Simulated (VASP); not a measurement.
**Rh: electric field gradients with PBE**

Rh:

```
Rh
1.0
     0.00000    1.88940    1.88940
     1.88940    0.00000    1.88940
     1.88940    1.88940    0.00000
Rh
1
Direct
  0.00000 0.00000 0.00000
```

This cell differs from its parent crystal: volume scaled by 0.96.

```yaml
Program: VASP 6.6.1
Task: electric field gradients
Functional: PBE
Potentials_or_basis: VASP PAW PBE potentials, release 64 (Rh_pv)
Cutoff: 520 eV
k_mesh: 16 × 16 × 16
Occupations: fermi-dirac, width 0.05 eV
Spin: no spin polarisation
Dipole_correction: no
Further_INCAR_settings: ALGO = Normal; EDIFF = 1e-08; NBANDS = 14
```

```yaml
Pressure: 11.7 GPa
```

Levels at points of the mesh, in eV from the Fermi level:
```csv
k point,band 3,band 4,band 5,band 6,band 7,band 8,band 9,band 10,band 11,band 12
"(0.00, 0.00, 0.00)",-46.40,-8.09,-3.16,-3.16,-3.16,-1.01,-1.01,15.99,20.49,21.56
"(0.50, 0.00, 0.00)",-46.51,-6.27,-3.24,-3.24,0.60,0.60,0.72,8.85,15.50,20.49
"(0.50, 0.50, 0.00)",-46.69,-6.49,-6.11,0.57,1.03,1.03,3.30,12.53,13.45,13.45
```

It took 19 s on 1 thread of Intel(R) Xeon(R) Platinum 8259CL CPU @ 2.50GHz (Skylake/Cascade Lake), on a shared host, peak memory 0.14 GiB.

Caveat: without QUAD_EFG the Cq values of the log hold for a quadrupole moment of 1 mb, not for the nuclei.
